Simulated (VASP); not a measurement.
# TiO2 (P4_2/mnm) in VASP: single point with PBE

Aim: the single point of TiO2 with PBE.

Program: VASP 6.6.1. These are calculated values, not measurements. Logs are shortened: lines on timing, memory, paths and dates and some standing lists are left out, and cuts for length are marked.

**1. The cell of the first run**

It takes space group P4_2/mnm (No. 136, tetragonal). The conventional cell has a = 4.546 Å, b = 4.546 Å, c = 3.017 Å, α = 90.00°, β = 90.00°, γ = 90.00°. Ti (site symmetry mmm) has 6 O at 1.96 Å within 2.6 Å. O (site symmetry m2m) has 3 Ti at 1.96 Å and 1 O at 2.51 Å within 2.6 Å.

**2. Single point, PBE**

INCAR

```
PREC = Accurate
ENCUT = 600
EDIFF = 1E-6
ISMEAR = -1
SIGMA = 0.05
LREAL = F
LASPH = T
NELM = 120
ALGO = Normal
ISIF = 2
LWAVE = F
LCHARG = T
GGA = PE
LELF = T
LVHAR = T
NBANDS = 33
GGA_COMPAT = F
```

KPOINTS

```
regular mesh
0
Gamma
  4 4 6
```

POSCAR

```
TiO2
1.0
    4.5462780000      0.0000000000      0.0000000000
    0.0000000000      4.5462780000      0.0000000000
    0.0000000000      0.0000000000      3.0174471993
Ti O
2 4
Direct
    0.0000000000      0.0000000000      0.0000000000
    0.5000000000      0.5000000000      0.5000000000
    0.3049600000      0.3049600000      0.0000000000
    0.1950400000      0.8049600000      0.5000000000
    0.6950400000      0.6950400000      0.0000000000
    0.8049600000      0.1950400000      0.5000000000
```

Potentials or basis: VASP PAW PBE potentials, release 64 (Ti_sv, O).

Launch:

```sh
$ cat potpaw_PBE.64/Ti_sv/POTCAR potpaw_PBE.64/O/POTCAR > POTCAR
$ mpirun -np 1 vasp_std > vasp.out
```

OUTCAR:

```text
PREC = Accurate
   ENCUT = 600
   EDIFF = 1E-6
   ISMEAR = -1
   LREAL = F
   LASPH = T
   NELM = 120
   ISIF = 2
   GGA = PE

 ion  position               nearest neighbor table
   1  0.000  0.000  0.000-   3 1.96   5 1.96   4 1.96   6 1.96   4 1.96   6 1.96
   2  0.500  0.500  0.500-   4 1.96   6 1.96   5 1.96   3 1.96   3 1.96   5 1.96
   3  0.305  0.305  0.000-   1 1.96   2 1.96   2 1.96
   4  0.195  0.805  0.500-   2 1.96   1 1.96   1 1.96
   5  0.695  0.695  0.000-   1 1.96   2 1.96   2 1.96
   6  0.805  0.195  0.500-   2 1.96   1 1.96   1 1.96

  LATTYP: Found a simple tetragonal cell.
 ALAT       =     4.5462780000
 C/A-ratio  =     0.6637181447

  Lattice vectors:

 A1 = (   4.5462780000,   0.0000000000,   0.0000000000)
 A2 = (   0.0000000000,   4.5462780000,   0.0000000000)
 A3 = (   0.0000000000,   0.0000000000,   3.0174471993)

Analysis of symmetry for initial positions (statically):
=====================================================================
 Subroutine PRICEL returns:
 Original cell was already a primitive cell.

 Routine SETGRP: Setting up the symmetry group for a
 simple tetragonal supercell.

 Subroutine GETGRP returns: Found 16 space group operations
 (whereof  8 operations were pure point group operations)
 out of a pool of 16 trial point group operations.

The static configuration has the point symmetry D_2h.
 The point group associated with its full space group is D_4h.

Analysis of symmetry for dynamics (positions and initial velocities):
=====================================================================
 Subroutine PRICEL returns:
 Original cell was already a primitive cell.

 Routine SETGRP: Setting up the symmetry group for a
 simple tetragonal supercell.

 Subroutine GETGRP returns: Found 16 space group operations
 (whereof  8 operations were pure point group operations)
 out of a pool of 16 trial point group operations.

The dynamic configuration has the point symmetry D_2h.
 The point group associated with its full space group is D_4h.

 Subroutine INISYM returns: Found 16 space group operations
 (whereof  8 operations are pure point group operations),
 and found     1 'primitive' translations

----------------------------------------------------------------------------------------

                                     Primitive cell

  volume of cell :      62.3665

  direct lattice vectors                    reciprocal lattice vectors
     4.546278000  0.000000000  0.000000000     0.219960152  0.000000000  0.000000000
     0.000000000  4.546278000  0.000000000     0.000000000  0.219960152  0.000000000
     0.000000000  0.000000000  3.017447199     0.000000000  0.000000000  0.331405965

  length of vectors
     4.546278000  4.546278000  3.017447199     0.219960152  0.219960152  0.331405965

  position of ions in fractional coordinates (direct lattice)
     0.000000000  0.000000000  0.000000000
     0.500000000  0.500000000  0.500000000
     0.304960000  0.304960000  0.000000000
     0.195040000  0.804960000  0.500000000
     0.695040000  0.695040000  0.000000000
     0.804960000  0.195040000  0.500000000

  ion indices of the primitive-cell ions
   primitive index   ion index
                 1           1
                 2           2
                 3           3
                 4           4
                 5           5
                 6           6

----------------------------------------------------------------------------------------

 KPOINTS: regular mesh

Automatic generation of k-mesh.
 Grid dimensions read from file:
 generate k-points for:    4    4    6

 Generating k-lattice:

  Cartesian coordinates                     Fractional coordinates (reciprocal lattice)
     0.054990038  0.000000000  0.000000000     0.250000000  0.000000000  0.000000000
     0.000000000  0.054990038  0.000000000     0.000000000  0.250000000  0.000000000
     0.000000000  0.000000000  0.055234327     0.000000000  0.000000000  0.166666667

  Length of vectors
     0.054990038  0.054990038  0.055234327

  Shift w.r.t. Gamma in fractional coordinates (k-lattice)
     0.000000000  0.000000000  0.000000000

 Subroutine IBZKPT returns following result:
 ===========================================

 Found     24 irreducible k-points:

 Following reciprocal coordinates:
            Coordinates               Weight
  0.000000  0.000000  0.000000      1.000000
  0.250000  0.000000  0.000000      4.000000
  0.500000  0.000000  0.000000      2.000000
  0.250000  0.250000  0.000000      4.000000
  0.500000  0.250000  0.000000      4.000000
  0.500000  0.500000  0.000000      1.000000
[... 16 lines left out ...]
  0.500000  0.250000  0.500000      4.000000
  0.500000  0.500000  0.500000      1.000000
   k-points           NKPTS =     24   k-points in BZ     NKDIM =     24   number of bands    NBANDS=     33
   number of dos      NEDOS =    301   number of ions     NIONS =      6
   total plane-waves  NPLWV =  31104
   dimension x,y,z NGX =    36 NGY =   36 NGZ =   24
   dimension x,y,z NGXF=    72 NGYF=   72 NGZF=   48
   ions per type =               2   4
   NGX,Y,Z   is equivalent  to a cutoff of  13.16, 13.16, 13.22 a.u.
   NGXF,Y,Z  is equivalent  to a cutoff of  26.33, 26.33, 26.45 a.u.
 SYSTEM =  unknown system
   PREC   = accura    normal or accurate (medium, high low for compatibility)
   ISTART =      0    job   : 0-new  1-cont  2-samecut
   ICHARG =      2    charge: 1-file 2-atom 10-const
   ISPIN  =      1    spin polarized calculation?
   LNONCOLLINEAR =      F non collinear calculations
   LSORBIT =      F    spin-orbit coupling
   LASPH  =      T    aspherical Exc in radial PAW
   ENCUT  =  600.0 eV  44.10 Ry    6.64 a.u.   9.08  9.08  6.03*2*pi/ulx,y,z
   NELM   =    120;   NELMIN=  2; NELMDL= -5     # of ELM steps
   EDIFF  = 0.1E-05   stopping-criterion for ELM
   LREAL  =      F    real-space projection
   EDIFFG = 0.1E-04   stopping-criterion for IOM
   NSW    =      0    number of steps for IOM
   IBRION =     -1    ionic relax: 0-MD 1-quasi-New 2-CG
   NFREE  =      0    steps in history (QN), initial steepest desc. (CG)
   ISIF   =      2    stress and relaxation
   ISYM   =      2    0-nonsym 1-usesym 2-fastsym
   POTIM  = 0.5000    time-step for ionic-motion
   TEBEG  =    0.0;   TEEND  =   0.0 temperature during run
   PSTRESS=    0.0 pullay stress
   NELECT =      48.0000    total number of electrons
   NUPDOWN=      -1.0000    fix difference up-down
   EMIN   =  10.00;   EMAX   =-10.00  energy-range for DOS
   EFERMI =   0.00;   METHOD = LEGACY
   ISMEAR =    -1;   SIGMA  =   0.05  broadening in eV -4-tet -1-fermi 0-gaus
   EFERMI_NEDOS =   21; number of points for ismear=-14 and -15
   IALGO  =     38    algorithm
   IMIX   =      4    mixing-type and parameters
     AMIX     =   0.40;   BMIX     =  1.00
     AMIX_MAG =   1.60;   BMIX_MAG =  1.00
  volume/ion in A,a.u.               =      10.39        70.15
  Fermi-wavevector in a.u.,A,eV,Ry     =   1.500277  2.835112 30.624403  2.250830
  Thomas-Fermi vector in A             =   2.611798
   LORBIT       =      0    0 simple, 1 ext, 2 COOP (PROOUT), +10 PAW based schemes
   GGA     = PE    functional components
   LHFCALC =     F    Hartree Fock is set to
   AEXX    =    0.0000 exact exchange contribution
   IVDW    =     0    specifies the selected vdW correction
   LEPSILON=     F    determine dielectric tensor
   LRPA    =     F    only Hartree local field effects (RPA)
 non-spin polarized calculation
  energy-cutoff  :      600.00
  volume of cell :       62.37
 maximum number of plane-waves:      2100
   NGX = 19   NGY = 19   NGZ = 13

 number of electron      48.0000022 magnetization

 Free energy of the ion-electron system (eV)
  ---------------------------------------------------
  ext. energy  EPLUGINS =         0.00000000
  ---------------------------------------------------
  free energy    TOTEN  =       -53.61533014 eV

  energy without entropy =      -53.61533013  energy(sigma->0) =      -53.61533013

 E-fermi :   5.8237     XC(G=0): -11.4286

 val. band max:        4.9461652107   @ k =   0.0000   0.0000   0.0000
 cond. band min:       6.7732202938   @ k =   0.0000   0.0000   0.0000
 fundamental gap:      1.8270550831
 Fermi energy:         5.8237021693

 k-point     1 :       0.0000    0.0000    0.0000
  band No.  band energies     occupation
      1     -52.0656      2.00000
      2     -52.0474      2.00000
      3     -28.3736      2.00000
      4     -28.3736      2.00000
      5     -28.2062      2.00000
      6     -28.2062      2.00000
[... 25 lines left out ...]
     32      11.4229      0.00000
     33      11.4230      0.00000

 k-point     2 :       0.2500    0.0000    0.0000
  band No.  band energies     occupation
      1     -52.0629      2.00000
      2     -52.0501      2.00000
      3     -28.3541      2.00000
      4     -28.3522      2.00000
      5     -28.2299      2.00000
      6     -28.2280      2.00000
[... 25 lines left out ...]
     32      11.2181      0.00000
     33      11.2580      0.00000

 k-point     3 :       0.5000    0.0000    0.0000
  band No.  band energies     occupation
      1     -52.0565      2.00000
      2     -52.0565      2.00000
      3     -28.3188      2.00000
      4     -28.3188      2.00000
      5     -28.2656      2.00000
      6     -28.2656      2.00000
[... 25 lines left out ...]
     32      11.0480      0.00000
     33      11.0653      0.00000

 k-point     4 :       0.2500    0.2500    0.0000
  band No.  band energies     occupation
      1     -52.0610      2.00000
      2     -52.0519      2.00000
      3     -28.3803      2.00000
      4     -28.3194      2.00000
      5     -28.2651      2.00000
      6     -28.2023      2.00000
[... 25 lines left out ...]
     32      11.0321      0.00000
     33      11.4183      0.00000

 k-point     5 :       0.5000    0.2500    0.0000
  band No.  band energies     occupation
      1     -52.0564      2.00000
      2     -52.0564      2.00000
      3     -28.3617      2.00000
      4     -28.3617      2.00000
      5     -28.2231      2.00000
      6     -28.2231      2.00000
[... 604 lines left out ...]
 k-point    22 :       0.2500    0.2500    0.5000
  band No.  band energies     occupation
      1     -52.0243      2.00000
      2     -52.0243      2.00000
      3     -28.5629      2.00000
      4     -28.5513      2.00000
      5     -28.2372      2.00000
      6     -28.2293      2.00000
[... 25 lines left out ...]
     32      10.6058      0.00000
     33      10.8036      0.00000

 k-point    23 :       0.5000    0.2500    0.5000
  band No.  band energies     occupation
      1     -52.0242      2.00000
      2     -52.0242      2.00000
      3     -28.5570      2.00000
      4     -28.5570      2.00000
      5     -28.2316      2.00000
      6     -28.2316      2.00000
[... 25 lines left out ...]
     32       9.9789      0.00000
     33      11.5485      0.00000

 k-point    24 :       0.5000    0.5000    0.5000
  band No.  band energies     occupation
      1     -52.0242      2.00000
      2     -52.0242      2.00000
      3     -28.5491      2.00000
      4     -28.5491      2.00000
      5     -28.2385      2.00000
      6     -28.2385      2.00000
[... 25 lines left out ...]
     32      10.5905      0.00000
     33      10.8501      0.00000

------------------------ aborting loop because EDIFF is reached ----------------------------------------

  FORCE on cell =-STRESS in cart. coord.  units (eV):
  Direction    XX          YY          ZZ          XY          YZ          ZX
  --------------------------------------------------------------------------------------
  -------------------------------------------------------------------------------------
  Total        2.8772548      2.8772548     -0.3383713     -0.0000000      0.0000000      0.0000000
  in kB       73.9157949     73.9157949     -8.6926549     -0.0000000      0.0000000      0.0000000
  external PRESSURE =      46.3796450 kB  Pullay stress =       0.0000000 kB

 VOLUME and BASIS-vectors are now :
 -----------------------------------------------------------------------------
  energy-cutoff  :      600.00
  volume of cell :       62.37
      direct lattice vectors                 reciprocal lattice vectors
     4.546278000  0.000000000  0.000000000     0.219960152  0.000000000  0.000000000
     0.000000000  4.546278000  0.000000000     0.000000000  0.219960152  0.000000000
     0.000000000  0.000000000  3.017447199     0.000000000  0.000000000  0.331405965

 POSITION                                       TOTAL-FORCE (eV/Angst)
 -----------------------------------------------------------------------------------
      0.00000      0.00000      0.00000         0.000000     -0.000000     -0.000000
      2.27314      2.27314      1.50872         0.000000     -0.000000     -0.000000
      1.38643      1.38643      0.00000        -0.063895     -0.063895      0.000000
      0.88671      3.65957      1.50872         0.063895     -0.063895      0.000000
      3.15985      3.15985      0.00000         0.063895      0.063895     -0.000000
      3.65957      0.88671      1.50872        -0.063895      0.063895     -0.000000
 -----------------------------------------------------------------------------------
    total drift:                                0.000000      0.000000      0.000000

  FREE ENERGIE OF THE ION-ELECTRON SYSTEM (eV)
  ---------------------------------------------------
  free  energy   TOTEN  =       -53.6153301352 eV

  energy  without entropy=      -53.6153301342  energy(sigma->0) =      -53.61533013
```

Wall time 42 s (1 thread of Intel Xeon (Emerald Rapids), shared host); peak memory 0.2 GiB.

What came out:

```
Free energy            : -53.6153 eV
Pressure               : 4.6 GPa
Largest force          : 0.090 eV/Å
Band gap on the k mesh : 1.83 eV
```

Forces on the atoms (eV/Å):
```
Ti   0.000  0.000  0.000
Ti   0.000  0.000  0.000
O   -0.064 -0.064  0.000
O    0.064 -0.064  0.000
O    0.064  0.064  0.000
O   -0.064  0.064  0.000
```

Caveat: the stress differs along the axes, from -1 to 7 GPa.
